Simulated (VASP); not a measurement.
# SiSe3 (Imma) in VASP: relaxation of cell and atoms with PBE

Aim: the relaxation of cell and atoms of SiSe3 with PBE.

All numbers are computed with VASP 6.6.1; they aren't measurements. Logs are shortened: lines on timing, memory, paths and dates and some standing lists are left out, and cuts for length are marked.

## Step 1: The cell of the first run

It takes space group Imma (No. 74, orthorhombic). Conventional cell: a = 7.392 Å, b = 7.908 Å, c = 6.665 Å, α = 90.00°, β = 90.00°, γ = 90.00°. Within 3.1 Å of Si (site symmetry 2/m) lie 6 Se at 2.38 to 2.61 Å. Within 3.1 Å of Se (site symmetry mm2) lie 2 Si at 2.38 Å. Se (site symmetry 2) has 1 Se at 2.39 Å and 2 Si at 2.61 Å within 3.2 Å.

## Step 2: Relaxation of cell and atoms, PBE

INCAR reads:

```
  PREC = Accurate
  ENCUT = 600
  EDIFF = 1E-6
  ISMEAR = 0
  SIGMA = 0.1
  LREAL = False
  LASPH = True
  NELM = 100
  ALGO = Fast
  ISIF = 3
  LWAVE = False
  LCHARG = False
  GGA = PE
  IBRION = 2
  NSW = 100
  EDIFFG = -0.01
```

KPOINTS reads:

```
regular mesh
0
Gamma
  8 8 8
```

POSCAR reads:

```
SiSe3
1.0
   -3.6959046857      3.9541413228      3.3323506187
    3.6959046857     -3.9541413228      3.3323506187
    3.6959046857      3.9541413228     -3.3323506187
Si Se
2 6
Direct
    0.0000000000      0.0000000000      0.0000000000
    0.5000000000      0.0000000000      0.5000000000
    0.0517100324      0.8017100324      0.2500000000
    0.6510827352      0.5000000000      0.6510827352
    0.3489172648      0.0000000000      0.8489172648
    0.9482899676      0.1982899676      0.7500000000
    0.3489172648      0.5000000000      0.3489172648
    0.6510827352      0.0000000000      0.1510827352
```

Potentials or basis: VASP PAW PBE potentials, release 64 (Si, Se).

Run with:

```bash
> cat potpaw_PBE.64/Si/POTCAR potpaw_PBE.64/Se/POTCAR > POTCAR
> mpirun -np 1 vasp_std > vasp.out
```

OUTCAR:

```text
PREC = Accurate
   ENCUT = 600
   EDIFF = 1E-6
   ISMEAR = 0
   LREAL = False
   LASPH = True
   NELM = 100
   ISIF = 3
   GGA = PE
   IBRION = 2
   NSW = 100
   EDIFFG = -0.01

 ion  position               nearest neighbor table
   1  0.000  0.000  0.000-   3 2.38   6 2.38   5 2.61   7 2.61   8 2.61   4 2.61
   2  0.500  0.000  0.500-   3 2.38   6 2.38   5 2.61   4 2.61   8 2.61   7 2.61
   3  0.052  0.802  0.250-   1 2.38   2 2.38
   4  0.651  0.500  0.651-   7 2.39   1 2.61   2 2.61
   5  0.349  0.000  0.849-   8 2.39   2 2.61   1 2.61
   6  0.948  0.198  0.750-   1 2.38   2 2.38
   7  0.349  0.500  0.349-   4 2.39   2 2.61   1 2.61
   8  0.651  0.000  0.151-   5 2.39   2 2.61   1 2.61

  LATTYP: Found a body centered orthorhombic cell.
 ALAT       =     6.6647012374
 B/A-ratio  =     1.1090983839
 C/A-ratio  =     1.1865922213

  Lattice vectors:

 A1 = (   3.6959046857,  -3.9541413228,   3.3323506187)
 A2 = (  -3.6959046857,  -3.9541413228,  -3.3323506187)
 A3 = (   3.6959046857,   3.9541413228,  -3.3323506187)

Analysis of symmetry for initial positions (statically):
=====================================================================
 Subroutine PRICEL returns:
 Original cell was already a primitive cell.

 Routine SETGRP: Setting up the symmetry group for a
 body centered orthorhombic supercell.

 Subroutine GETGRP returns: Found  8 space group operations
 (whereof  4 operations were pure point group operations)
 out of a pool of  8 trial point group operations.

The static configuration has the point symmetry C_2h.
 The point group associated with its full space group is D_2h.

Analysis of symmetry for dynamics (positions and initial velocities):
=====================================================================
 Subroutine PRICEL returns:
 Original cell was already a primitive cell.

 Routine SETGRP: Setting up the symmetry group for a
 body centered orthorhombic supercell.

 Subroutine GETGRP returns: Found  8 space group operations
 (whereof  4 operations were pure point group operations)
 out of a pool of  8 trial point group operations.

The dynamic configuration has the point symmetry C_2h.
 The point group associated with its full space group is D_2h.

 Subroutine INISYM returns: Found  8 space group operations
 (whereof  4 operations are pure point group operations),
 and found     1 'primitive' translations

----------------------------------------------------------------------------------------

                                     Primitive cell

  volume of cell :     194.7976

  direct lattice vectors                    reciprocal lattice vectors
    -3.695904686  3.954141323  3.332350619     0.000000000  0.126449704  0.150044235
     3.695904686 -3.954141323  3.332350619     0.135284874  0.000000000  0.150044235
     3.695904686  3.954141323 -3.332350619     0.135284874  0.126449704  0.000000000

  length of vectors
     6.356060548  6.356060548  6.356060548     0.196221304  0.202027893  0.185179709

  position of ions in fractional coordinates (direct lattice)
     0.000000000  0.000000000  0.000000000
     0.500000000  0.000000000  0.500000000
     0.051710032  0.801710032  0.250000000
     0.651082735  0.500000000  0.651082735
     0.348917265  0.000000000  0.848917265
     0.948289968  0.198289968  0.750000000
     0.348917265  0.500000000  0.348917265
     0.651082735  0.000000000  0.151082735

  ion indices of the primitive-cell ions
   primitive index   ion index
                 1           1
                 2           2
                 3           3
                 4           4
                 5           5
                 6           6
                 7           7
                 8           8

----------------------------------------------------------------------------------------

 KPOINTS: regular mesh

Automatic generation of k-mesh.
 Grid dimensions read from file:
 generate k-points for:    8    8    8

 Generating k-lattice:

  Cartesian coordinates                     Fractional coordinates (reciprocal lattice)
     0.000000000  0.015806213  0.018755529     0.125000000  0.000000000  0.000000000
     0.016910609  0.000000000  0.018755529     0.000000000  0.125000000  0.000000000
     0.016910609  0.015806213  0.000000000     0.000000000  0.000000000  0.125000000

  Length of vectors
     0.024527663  0.025253487  0.023147464

  Shift w.r.t. Gamma in fractional coordinates (k-lattice)
     0.000000000  0.000000000  0.000000000

 Subroutine IBZKPT returns following result:
 ===========================================

 Found     95 irreducible k-points:

 Following reciprocal coordinates:
            Coordinates               Weight
  0.000000  0.000000  0.000000      1.000000
  0.125000  0.000000  0.000000      4.000000
  0.250000  0.000000  0.000000      4.000000
  0.375000  0.000000  0.000000      4.000000
  0.500000  0.000000  0.000000      2.000000
 -0.000000  0.125000  0.000000      4.000000
[... 16 lines left out ...]
  0.125000  0.375000  0.000000      8.000000
  0.250000  0.375000  0.000000      8.000000
 [... further k-points ...]
   k-points           NKPTS =     95   k-points in BZ     NKDIM =     95   number of bands    NBANDS=     27
   number of dos      NEDOS =    301   number of ions     NIONS =      8
   total plane-waves  NPLWV = 157464
   dimension x,y,z NGX =    54 NGY =   54 NGZ =   54
   dimension x,y,z NGXF=   108 NGYF=  108 NGZF=  108
   ions per type =               2   6
   NGX,Y,Z   is equivalent  to a cutoff of  14.12, 14.12, 14.12 a.u.
   NGXF,Y,Z  is equivalent  to a cutoff of  28.25, 28.25, 28.25 a.u.
 SYSTEM =  unknown system
   PREC   = accura    normal or accurate (medium, high low for compatibility)
   ISTART =      0    job   : 0-new  1-cont  2-samecut
   ICHARG =      2    charge: 1-file 2-atom 10-const
   ISPIN  =      1    spin polarized calculation?
   LNONCOLLINEAR =      F non collinear calculations
   LSORBIT =      F    spin-orbit coupling
   LASPH  =      T    aspherical Exc in radial PAW
   ENCUT  =  600.0 eV  44.10 Ry    6.64 a.u.  12.69 12.69 12.69*2*pi/ulx,y,z
   NELM   =    100;   NELMIN=  2; NELMDL= -5     # of ELM steps
   EDIFF  = 0.1E-05   stopping-criterion for ELM
   LREAL  =      F    real-space projection
   EDIFFG = -.1E-01   stopping-criterion for IOM
   NSW    =    100    number of steps for IOM
   IBRION =      2    ionic relax: 0-MD 1-quasi-New 2-CG
   NFREE  =      1    steps in history (QN), initial steepest desc. (CG)
   ISIF   =      3    stress and relaxation
   ISYM   =      2    0-nonsym 1-usesym 2-fastsym
   POTIM  = 0.5000    time-step for ionic-motion
   TEBEG  =    0.0;   TEEND  =   0.0 temperature during run
   PSTRESS=    0.0 pullay stress
   NELECT =      44.0000    total number of electrons
   NUPDOWN=      -1.0000    fix difference up-down
   EMIN   =  10.00;   EMAX   =-10.00  energy-range for DOS
   EFERMI =   0.00;   METHOD = LEGACY
   ISMEAR =     0;   SIGMA  =   0.10  broadening in eV -4-tet -1-fermi 0-gaus
   EFERMI_NEDOS =   21; number of points for ismear=-14 and -15
   IALGO  =     68    algorithm
   IMIX   =      4    mixing-type and parameters
     AMIX     =   0.40;   BMIX     =  1.00
     AMIX_MAG =   1.60;   BMIX_MAG =  1.00
  volume/ion in A,a.u.               =      24.35       164.32
  Fermi-wavevector in a.u.,A,eV,Ry     =   0.997006  1.884068 13.524481  0.994021
  Thomas-Fermi vector in A             =   2.129133
   LORBIT       =      0    0 simple, 1 ext, 2 COOP (PROOUT), +10 PAW based schemes
   GGA     = PE    functional components
   LHFCALC =     F    Hartree Fock is set to
   AEXX    =    0.0000 exact exchange contribution
   IVDW    =     0    specifies the selected vdW correction
   LEPSILON=     F    determine dielectric tensor
   LRPA    =     F    only Hartree local field effects (RPA)
 conjugate gradient relaxation of ions
 non-spin polarized calculation
 RMM-DIIS sequential band-by-band and
 Gauss-broadening in eV      SIGMA  =   0.10
  energy-cutoff  :      600.00
  volume of cell :      194.80
 maximum number of plane-waves:      6531
 NGX is ok and might be reduce to    54

--------------------------------------- Ionic step        1  -------------------------------------------

 number of electron      44.0000000 magnetization

 Free energy of the ion-electron system (eV)
  ---------------------------------------------------
  ext. energy  EPLUGINS =         0.00000000
  ---------------------------------------------------
  free energy    TOTEN  =       -31.74168681 eV

  energy without entropy =      -31.73135064  energy(sigma->0) =      -31.73651872

------------------------ aborting loop because EDIFF is reached ----------------------------------------

  FORCE on cell =-STRESS in cart. coord.  units (eV):
  Direction    XX          YY          ZZ          XY          YZ          ZX
  --------------------------------------------------------------------------------------
  -------------------------------------------------------------------------------------
  Total       -0.2211110      0.1526912      0.3180897      0.0000000      0.0000000      0.0000000
  in kB       -1.8186008      1.2558592      2.6162338      0.0000000      0.0000000      0.0000000
  external PRESSURE =       0.6844974 kB  Pullay stress =       0.0000000 kB
[... 107 lines left out ...]
  FREE ENERGIE OF THE ION-ELECTRON SYSTEM (eV)
  ---------------------------------------------------
  free  energy   TOTEN  =       -31.7425873480 eV

  energy  without entropy=      -31.7324539946  energy(sigma->0) =      -31.73752067

[... ionic steps 4 to 9 ...]

--------------------------------------- Ionic step       10  -------------------------------------------

 number of electron      44.0000000 magnetization

------------------------ aborting loop because EDIFF is reached ----------------------------------------
[... 79 lines left out ...]
--------------------------------------- Ionic step       12  -------------------------------------------

 number of electron      44.0000000 magnetization

 Free energy of the ion-electron system (eV)
  ---------------------------------------------------
  ext. energy  EPLUGINS =         0.00000000
  ---------------------------------------------------
  free energy    TOTEN  =       -31.74373552 eV

  energy without entropy =      -31.73387222  energy(sigma->0) =      -31.73880387

 E-fermi :   3.7900     XC(G=0):  -9.1355

 val. band max:        3.7604630450   @ k =   0.5000  -0.3750   0.2500
 cond. band min:       3.7952870029   @ k =   0.5000  -0.2500   0.2500
 fundamental gap:      0.0348239579
 Fermi energy:         3.7900170197

 k-point     1 :       0.0000    0.0000    0.0000
  band No.  band energies     occupation
      1     -11.7110      2.00000
      2     -10.3537      2.00000
      3      -9.3160      2.00000
      4      -9.2655      2.00000
      5      -8.3905      2.00000
      6      -8.3710      2.00000
[... 709 lines left out ...]
     26       5.5548      0.00000
     27       6.0761      0.00000

 [... further k-points ...]

------------------------ aborting loop because EDIFF is reached ----------------------------------------

  FORCE on cell =-STRESS in cart. coord.  units (eV):
  Direction    XX          YY          ZZ          XY          YZ          ZX
  --------------------------------------------------------------------------------------
  -------------------------------------------------------------------------------------
  Total       -0.0052850      0.0045458     -0.0123653      0.0000000      0.0000000      0.0000000
  in kB       -0.0433409      0.0372786     -0.1014046      0.0000000      0.0000000      0.0000000
  external PRESSURE =      -0.0358223 kB  Pullay stress =       0.0000000 kB
[... 23 lines left out ...]
  FREE ENERGIE OF THE ION-ELECTRON SYSTEM (eV)
  ---------------------------------------------------
  free  energy   TOTEN  =       -31.7437355248 eV

  energy  without entropy=      -31.7338722225  energy(sigma->0) =      -31.73880387

 reached required accuracy - stopping structural energy minimisation
```

It took 1.6 h on 1 thread of Oxide Virtual Turin-like, shared host; peak memory 0.7 GiB.

Results:

```yaml
Free_energy: -31.7437 eV
Relaxed_volume: 24.42 Å³/atom
Relaxed_cell: a = 6.359 Å, b = 6.359 Å, c = 6.359 Å, α = 109.49°, β = 103.05°, γ = 116.14°
Space_group_after_relaxing_to_0.1_Å: Imma (No. 74)
Energy_gained_by_relaxing: 0.3 meV/atom
Ionic_steps: 12
Pressure_after_relaxing: 0.0 GPa
Band_gap_on_the_k_mesh: zero (bands 22 and 23 overlap by 0.59 eV)
```

Forces in eV/Å, atoms in the order of the input:
```
Si   0.000  0.000  0.000
Si   0.000  0.000  0.000
Se   0.000  0.000  0.001
Se   0.000 -0.002  0.000
Se   0.000  0.002  0.000
Se   0.000  0.000 -0.001
Se   0.000  0.002  0.000
Se   0.000 -0.002  0.000
```

The path:
```tsv
step	energy change (eV)	largest force (eV/Å)	pressure (GPa)	volume (Å³)
1	0.0000	0.0216	0.07	194.80
2	-0.0008	0.0136	-0.06	195.09
3	-0.0009	0.0344	-0.13	195.28
4	-0.0014	0.0362	-0.05	195.08
5	-0.0015	0.0371	0.02	194.95
6	-0.0016	0.0325	0.02	194.92
7	-0.0018	0.0223	0.03	194.86
8	-0.0019	0.0142	0.04	195.01
9	-0.0020	0.0036	0.03	195.31
10	-0.0020	0.0024	0.03	195.28
11	-0.0020	0.0106	-0.05	195.55
12	-0.0020	0.0024	0.00	195.37
```

Final structure:
```cif
data_structure
_symmetry_space_group_name_H-M 'P 1'
_symmetry_Int_Tables_number 1
_cell_length_a 6.3591
_cell_length_b 6.3591
_cell_length_c 6.3591
_cell_angle_alpha 109.492
_cell_angle_beta 103.050
_cell_angle_gamma 116.137
_cell_volume 195.37
loop_
_atom_site_label
_atom_site_type_symbol
_atom_site_fract_x
_atom_site_fract_y
_atom_site_fract_z
_atom_site_occupancy
Si1 Si 0.00000 0.00000 0.00000 1
Si2 Si 0.50000 0.00000 0.50000 1
Se1 Se 0.05335 0.80335 0.25000 1
Se2 Se 0.65108 0.50000 0.65108 1
Se3 Se 0.34892 0.00000 0.84892 1
Se4 Se 0.94665 0.19665 0.75000 1
Se5 Se 0.34892 0.50000 0.34892 1
Se6 Se 0.65108 0.00000 0.15108 1
```

Levels at points of the mesh, in eV from the Fermi level:
| k point | band 18 | band 19 | band 20 | band 21 | band 22 | band 23 | band 24 | band 25 | band 26 | band 27 |
| --- | --- | --- | --- | --- | --- | --- | --- | --- | --- | --- |
| (0.00, 0.00, 0.00) | -1.76 | -1.28 | -1.23 | -0.12 | 0.16 | 0.36 | 0.57 | 1.39 | 2.41 | 3.27 |
| (0.50, 0.00, 0.00) | -2.63 | -1.67 | -1.34 | -0.72 | -0.43 | 0.21 | 0.71 | 1.41 | 2.34 | 3.17 |
| (0.00, 0.50, 0.00) | -1.72 | -1.48 | -1.11 | -1.10 | -1.10 | 0.75 | 0.97 | 1.36 | 1.71 | 2.33 |
| (0.50, 0.50, 0.00) | -2.60 | -1.97 | -1.97 | -0.71 | -0.71 | 0.73 | 0.73 | 2.07 | 2.07 | 3.57 |
| (0.50, 0.50, 0.50) | -1.80 | -1.59 | -0.70 | -0.54 | -0.43 | -0.18 | 0.44 | 0.80 | 0.88 | 2.22 |

The gap in the log of VASP goes by the Fermi energy; the results here count the filled bands.